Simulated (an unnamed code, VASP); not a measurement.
KHfO2: VASP beside the unnamed code

```
K Hf O
1.0
     3.02894   -3.12417    0.00000
     3.02894    3.12417    0.00000
     0.00000    0.00000    5.71252
K Hf O
2 2 4
Direct
  0.87500 0.12500 0.29170
  0.12500 0.87500 0.79170
  0.65608 0.34392 0.78564
  0.34392 0.65608 0.28564
  0.35729 0.15599 0.10712
  0.64271 0.84401 0.60712
  0.15599 0.35729 0.60712
  0.84401 0.64271 0.10712
```

Alike in both runs: task relaxation of cell and atoms; functional PBE; k mesh 4 × 4 × 4; occupations gaussian, width 0.1 eV; no spin polarisation.

|  | VASP | unnamed code |
| --- | --- | --- |
| version | VASP 6.6.1 | unnamed code |
| potentials or method | VASP PAW PBE potentials, release 64 (K_sv, Hf_pv, O), cutoff 600 eV | scalar-relativistic, plane waves, PAW |
| valence electrons in the cell | 62 | 94 |

VASP gave:

```
gap on the k mesh at the Fermi level, each at its own relaxed structure (eV) : none
relaxed volume (Å³/atom)                                                     : 21.45
relaxed cell length with the largest relative difference (Å)                 : 5.344
```

Question: Which values does the unnamed code return?

Answer: gap on the k mesh at the Fermi level, each at its own relaxed structure (eV): none; relaxed volume (Å³/atom): 28.65; relaxed cell length with the largest relative difference (Å): 6.736.

A gap of «none» marks a metal or a gap that the smearing closes. One of these differences is far larger than is usual between the two programs; its cause wasn't traced. VASP's potentials hold 62 valence electrons a cell and the unnamed code's 94, so a difference there can come from the potentials and not from the codes.

The k mesh is coarse, so the values compare programs but aren't converged. Spin-orbit coupling is off throughout. Noted on VASP's run: the volume moved by over 15 %.

Cost of the runs:

- unnamed code: 14 min of wall time on 1 thread of an Intel Xeon at 2.7 GHz, started by `dft run input.yaml --threads 1 --pin off --max-ram 2560MiB --backend cpu --events-out ev --progress --plain --runs-dir out`.

Each time is that of a single run on a host shared with other jobs, which can slow it. The unnamed code's time covers its whole relaxation, of 43 steps. The unnamed code was a development build. These times show the scale of the cost.
